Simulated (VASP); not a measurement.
MoF2: single point with PBE

MoF2:

```xyz
3
Lattice="4.0936 0.0000 0.0000 0.0000 4.0936 0.0000 0.0000 0.0000 2.5312" Properties=species:S:1:pos:R:3 pbc="T T T"
Mo    0.0000    0.0000    0.0000
F     2.0468    0.0000    0.0000
F     0.0000    2.0468    0.0000
```

This cell differs from its parent crystal: atoms taken out.

```json
{"Program": "VASP 6.6.1", "Task": "single point", "Functional": "PBE", "Potentials or basis": "VASP PAW PBE potentials, release 64 (Mo_sv, F)", "Cutoff": "520 eV", "k mesh": "12 × 12 × 18", "Occupations": "gaussian, width 0.1 eV", "Spin": "collinear spin", "Starting moments": "[0.27, 0.0, 0.0] μB", "Dipole correction": "no", "Further INCAR settings": "ALGO = Fast; EDIFF = 1e-06; NBANDS = 25"}
```

The pressure is 0.2 GPa. The net moment is 0.48 μB per cell. The site moments are Mo +0.41; F +0.01 μB and the valence electrons inside the program's atomic spheres are Mo 12.33; F 6.10.

Stress tensor (GPa, compression positive):
```
 0.42  0.00  0.00
 0.00  0.42  0.00
 0.00  0.00 -0.11
```

Levels at points of the mesh, in eV from the Fermi level:
Spin up:
| k point | band 11 | band 12 | band 13 | band 14 | band 15 | band 16 | band 17 | band 18 |
| --- | --- | --- | --- | --- | --- | --- | --- | --- |
| (0.00, 0.00, 0.00) | -5.00 | -4.85 | -4.41 | -1.68 | 0.80 | 1.77 | 1.77 | 1.93 |
| (0.50, 0.00, 0.00) | -5.19 | -4.92 | -4.34 | -0.38 | 1.70 | 1.78 | 2.40 | 4.71 |
| (0.50, 0.50, 0.00) | -5.18 | -5.18 | -4.26 | 0.52 | 2.41 | 2.41 | 4.67 | 6.08 |
| (0.00, 0.00, 0.50) | -5.88 | -5.88 | -3.05 | -3.05 | -0.74 | 1.37 | 3.29 | 6.56 |
| (0.50, 0.00, 0.50) | -6.46 | -6.09 | -2.99 | -1.28 | 0.29 | 2.25 | 5.33 | 6.17 |
| (0.50, 0.50, 0.50) | -7.42 | -5.36 | -1.25 | -1.25 | 1.05 | 4.97 | 5.49 | 5.51 |
Spin down:
```
           k point  band 10  band 11  band 12  band 13  band 14  band 15  band 16  band 17  band 18  band 19
(0.00, 0.00, 0.00)    -6.22    -4.98    -4.83    -4.23    -0.96     0.94     2.01     2.01     2.12     8.83
(0.50, 0.00, 0.00)    -6.61    -5.16    -4.90    -4.15     0.28     1.87     2.02     2.63     4.79     6.20
(0.50, 0.50, 0.00)    -5.59    -5.15    -5.15    -4.08     1.17     2.64     2.64     4.78     6.20     6.20
(0.00, 0.00, 0.50)    -6.95    -5.82    -5.82    -2.85    -2.85     0.04     1.52     3.63     6.64    10.18
(0.50, 0.00, 0.50)    -6.86    -6.33    -6.01    -2.79    -1.11     1.01     2.45     5.57     6.27    10.02
(0.50, 0.50, 0.50)    -8.12    -7.27    -5.29    -1.07    -1.07     1.76     5.09     5.61     5.78     7.93
```

Run time: 12 min on 1 thread of Oxide Virtual Turin-like Processor, on a shared host, peak memory 0.45 GiB.

Caveat: the cell differs from its parent crystal (atoms taken out); a moment this small can come from the mesh or the smearing.
